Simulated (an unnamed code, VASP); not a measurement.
**SiGe: VASP beside the unnamed code**

```
CELL_PARAMETERS angstrom
3.92065 0.00000 0.00000
-1.96033 3.39538 0.00000
0.00000 0.00000 18.67602
ATOMIC_POSITIONS crystal
Si 0.33333 0.66667 0.27244
Si 0.00000 0.50000 0.50739
Ge 0.66667 0.33333 0.24095
Ge 0.33333 0.16667 0.47590
```

Alike in both runs: task single point; functional PBE; dispersion D3(BJ); k mesh 9 × 9 × 1; occupations gaussian, width 0.1 eV; no spin polarisation.

```csv
,VASP,unnamed code
version,VASP 6.6.1,unnamed code
potentials or method,"VASP PAW PBE potentials, release 64 (Si, Ge_d), cutoff 410 eV","scalar-relativistic, plane waves, PAW"
valence electrons in the cell,36,36
```

```tsv
	VASP	unnamed code	unnamed code less VASP
gap on the k mesh at the Fermi level (eV)	0.54	0.54	0.000
least direct gap on the mesh (eV)	0.59	0.59	0.000
rms of the force components (eV/Å)	0.054	0.057	+0.0027
```

Cost of the runs:

|  | VASP | unnamed code |
| --- | --- | --- |
| wall time | not given | 15 s |
| run on | 1 core | 1 thread |
| processor | Intel Xeon 6975P-C (Granite Rapids) | Arm Neoverse V2 |
| launch command | `mpirun -np 1 vasp_std > vasp.out` | `dft run input.yaml --threads 1 --pin off --max-ram 3072MiB --backend cpu --events-out ev --progress --plain --runs-dir out` |

Each time is that of a single run on a host shared with other jobs, which can slow it. A time includes anything else that the run computed. The unnamed code was a development build. These times show the scale of the cost.
